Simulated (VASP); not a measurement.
# PtSO: single point with PBE

The system is PtSO, a slab with vacuum.

```
CELL_PARAMETERS angstrom
3.34291 0.00000 0.00000
-1.67146 2.83715 0.00000
0.00000 0.00000 29.10783
ATOMIC_POSITIONS crystal
Pt 0.00043 0.00087 0.31194
O 0.33518 0.67035 0.34572
S 0.66439 0.32878 0.26992
```

This cell differs from its parent crystal: uniaxial y strain -2.0%.

| Quantity | Value |
| --- | --- |
| Program | VASP 6.6.1 |
| Task | single point |
| Functional | PBE |
| Potentials or basis | VASP PAW PBE potentials, release 64 (Pt, O, S) |
| Cutoff | 520 eV |
| k mesh | 12 × 12 × 1 |
| Occupations | fermi-dirac, width 0.02 eV |
| Spin | no spin polarisation |
| Dipole correction | yes |
| Further INCAR settings | ALGO = Normal; EDIFF = 1e-06; NBANDS = 18 |

The largest force is 0.324 eV/Å. The band gap on the k mesh is 1.26 eV (least direct gap 1.59 eV).

Forces in eV/Å, atoms in the order of the input:
```
Pt   0.000 -0.007 -0.120
O    0.000  0.013  0.324
S    0.000 -0.006 -0.204
```

Levels at points of the mesh, in eV from the valence-band top:
| k point | band 9 | band 10 | band 11 | band 12 | band 13 | band 14 |
| --- | --- | --- | --- | --- | --- | --- |
| (0.00, 0.00, 0.00) | -1.14 | -1.03 | -0.41 | 3.31 | 3.32 | 4.58 |
| (0.50, 0.00, 0.00) | -2.03 | -1.72 | -1.25 | 2.45 | 3.01 | 5.86 |
| (0.00, 0.50, 0.00) | -2.02 | -1.66 | -1.20 | 2.58 | 2.98 | 5.83 |

Wall time 7.2 min on 1 thread of Oxide Virtual Turin-like Processor (shared host), peak memory 0.5 GiB.

Caveat: the cell differs from its parent crystal (uniaxial y strain -2.0%); spin-orbit coupling is left out, which moves the levels of the heavy elements.
